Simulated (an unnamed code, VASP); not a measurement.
**One calculation of Re, two programs**

```
Re
1.0
     2.74873    0.00000    0.00000
    -1.37437    2.38047    0.00000
     0.00000    0.00000    4.43495
Re
2
Direct
  0.33333 0.66667 0.25000
  0.66667 0.33333 0.75000
```

Alike in both runs: task single point; functional RPBE; k mesh 21 × 21 × 12; occupations fermi-dirac, width 0.1 eV; no spin polarisation.

```csv
,VASP,unnamed code
version,VASP 6.6.1,unnamed code
potentials or method,"VASP PAW PBE potentials, release 64 (Re)","plane waves (420 eV) with PAW, scalar-relativistic"
plane-wave cutoff (eV),520,420
valence electrons in the cell,14,30
```

The unnamed code gave:

```
pressure (GPa)                                                : 15.8
traceless stress, the component that is largest in VASP (GPa) : 0.22
```

Task: What did VASP give for the same quantities?

Result: Pressure (GPa): 15.3; traceless stress, the component that is largest in VASP (GPa): 0.08.

VASP's potentials were made for PBE, not for RPBE. With one functional, cell and mesh, what is left measures potentials, basis and numerics. VASP's potentials hold 14 valence electrons a cell and the unnamed code's 30, so a difference there can come from the potentials and not from the codes.

Spin-orbit coupling is off throughout.
